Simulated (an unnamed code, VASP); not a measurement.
One calculation of Ti3CuBr, two programs

```xyz
5
Lattice="4.7074 0.0000 0.0000 0.0000 4.7074 0.0000 0.0000 0.0000 4.8056" Properties=species:S:1:pos:R:3 pbc="T T T"
Ti    0.0000    2.3537    2.4028
Ti    2.3537    0.0000    2.4028
Ti    0.0000    0.0000    0.0000
Cu    0.0000    0.0000    2.4028
Br    2.3537    2.3537    2.4028
```

Alike in both runs: task relaxation of cell and atoms; functional PBE; k mesh 4 × 4 × 4; occupations gaussian, width 0.1 eV; collinear spin.

|  | VASP | unnamed code |
| --- | --- | --- |
| version | VASP 6.6.1 | unnamed code |
| potentials or method | VASP PAW PBE potentials, release 64 (Ti_sv, Cu, Br) | scalar-relativistic, plane waves, PAW |
| plane-wave cutoff (eV) | 600 | 420 |
| valence electrons in the cell | 54 | 62 |

|  | VASP | unnamed code | unnamed code less VASP |
| --- | --- | --- | --- |
| gap on the k mesh at the Fermi level, each at its own relaxed structure (eV) | none | none | - |
| net moment per atom (μB) | 0.00 | 0.02 | +0.014 |
| size of the moment on the site where the two differ most (μB) | 0.00 | 0.74 | +0.738 |
| relaxed volume (Å³/atom) | 22.95 | 23.17 | +0.213 |
| relaxed length of the cell vector where the two differ most in proportion (Å) | 4.638 | 4.657 | +0.0190 |

Site moments also hang on the region over which each program counts them. A gap of «none» marks a metal or a gap that the smearing closes. VASP's potentials hold 54 valence electrons a cell and the unnamed code's 62, so a difference there can come from the potentials and not from the codes. The unnamed code's warnings: seeded moment not kept.

How long it took:

|  | VASP | unnamed code |
| --- | --- | --- |
| wall time | not given | 189 s |
| run on | 1 core | 1 thread |
| processor | Intel Xeon 8259CL | Intel Xeon at 2.5 GHz (Skylake/Cascade Lake) |
| launch command | `mpirun -np 1 vasp_std > vasp.out` | `dft run input.yaml --threads 1 --pin off --max-ram 2560MiB --backend cpu --events-out ev --progress --plain --runs-dir out` |

Each run was timed once on a shared host, so it is rough. The unnamed code's time covers its whole relaxation, of 5 steps. The unnamed code was a development build.
